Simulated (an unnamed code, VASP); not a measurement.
# Te: VASP beside the unnamed code

```
Te
1.0
     6.46063    0.00000    0.00000
    -3.23031    5.59507    0.00000
     0.00000    0.00000    5.70198
Te
3
Direct
  0.17488 0.00000 0.33333
  0.00000 0.17488 0.66667
  0.82512 0.82512 0.00000
```

Alike in both runs: task single point; functional RPBE; k mesh 5 × 5 × 5; occupations fermi-dirac, width 0.05 eV; no spin polarisation.

|  | VASP | unnamed code |
| --- | --- | --- |
| version | VASP 6.6.1 | unnamed code |
| potentials or method | VASP PAW PBE potentials, release 64 (Te) | plane waves (420 eV) with PAW, scalar-relativistic |
| plane-wave cutoff (eV) | 500 | 420 |
| valence electrons in the cell | 18 | 48 |

```csv
,VASP,unnamed code,unnamed code less VASP
pressure (GPa),0.8,0.8,-0.02
"traceless stress, the component that is largest in VASP (GPa)",0.31,0.32,+0.011
```

VASP's potentials were made for PBE, not for RPBE. VASP's potentials hold 18 valence electrons a cell and the unnamed code's 48, so a difference there can come from the potentials and not from the codes.

Neither program's run includes spin-orbit coupling.
